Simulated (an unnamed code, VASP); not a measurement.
# SiO2: VASP beside the unnamed code

```
Si O
1.0
     4.95394   -0.00150   -0.00070
    -0.00150    4.95417    0.00018
    -0.00097    0.00025    6.89000
Si O
4 8
Cartesian
  1.5023 1.5010 0.0000
  0.9729 3.9779 1.7228
  3.4498 3.4518 3.4446
  3.9781 0.9748 5.1665
  1.1861 0.5475 1.2562
  1.9242 3.6476 2.9771
  3.7670 4.4047 4.7010
  3.0261 1.3064 6.4199
  3.6612 1.9277 3.9100
  4.4012 3.7821 2.1904
  1.2912 3.0246 0.4671
  0.5492 1.1713 5.6364
```

Change from the starting cell: all atoms moved at random, sigma 0.05 Å a component; relaxed back.

Alike in both runs: functional LDA; k mesh 4 × 4 × 4; occupations gaussian, width 0.05 eV; no spin polarisation.

The unnamed code relaxed the structure, and its values are those at the end. VASP's run is a single point on that final structure, the one shown.

|  | VASP | unnamed code |
| --- | --- | --- |
| version | VASP 6.6.1 | unnamed code |
| potentials or method | VASP PAW LDA potentials, release 64 (Si, O) | scalar-relativistic, plane waves, PAW |
| plane-wave cutoff (eV) | 600 | 420 |
| valence electrons in the cell | 64 | 64 |

```tsv
	VASP	unnamed code	unnamed code less VASP
gap on the k mesh at the Fermi level (eV)	5.55	5.54	-0.003
least direct gap on the mesh (eV)	5.55	5.54	-0.003
pressure (GPa)	0.3	0.0	-0.32
rms of the force components (eV/Å)	0.015	0.002	-0.0124
```

LDA's correlation is that of Perdew and Zunger in VASP and of Perdew and Wang (1992) in the unnamed code.

How long it took:

- unnamed code: 75 s of wall time on 2 threads of an Arm Neoverse V2, started by `dft run input.yaml --threads 2 --pin off --max-ram 5120MiB --backend cpu --events-out ev --progress --plain --runs-dir out`.

Each time is that of a single run on a shared host, so it is rough. The unnamed code's time covers its whole relaxation, of 5 steps. The unnamed code was a development build.
